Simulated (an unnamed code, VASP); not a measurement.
**Zn: VASP beside the unnamed code**

```xyz
2
Lattice="2.4308 0.0000 0.0000 -1.2154 2.1052 0.0000 0.0000 0.0000 5.6145" Properties=species:S:1:pos:R:3 pbc="T T T"
Zn    0.0000    0.0000    1.7174
Zn    0.0000    0.0000    3.8971
```

Alike in both runs: task relaxation of cell and atoms; functional PBE; k mesh 12 × 12 × 4; occupations gaussian, width 0.1 eV; no spin polarisation.

|  | VASP | unnamed code |
| --- | --- | --- |
| version | VASP 6.6.1 | unnamed code |
| potentials or method | VASP PAW PBE potentials, release 64 (Zn) | scalar-relativistic, plane waves, PAW |
| plane-wave cutoff (eV) | 600 | 420 |
| valence electrons in the cell | 24 | 24 |

|  | VASP | unnamed code | unnamed code less VASP |
| --- | --- | --- | --- |
| gap on the k mesh at the Fermi level, each at its own relaxed structure (eV) | none | none | - |
| relaxed volume (Å³/atom) | 17.58 | 17.47 | -0.111 |
| relaxed length of the cell vector where the two differ most in proportion (Å) | 6.132 | 6.103 | -0.0291 |

A gap of «none» marks a metal or a gap that the smearing closes.

Noted on VASP's run: the volume moved by over 15 %.

Run times:

- unnamed code: 19 s of wall time on 1 thread of an Arm Neoverse V1, started by `dft run input.yaml --threads 1 --pin off --max-ram 2560MiB --backend cpu --events-out ev --progress --plain --runs-dir out`.

Each run was timed once on a host shared with other jobs, which can slow it. The unnamed code's time covers its whole relaxation, of 10 steps. The unnamed code was a development build. These times show the scale of the cost.
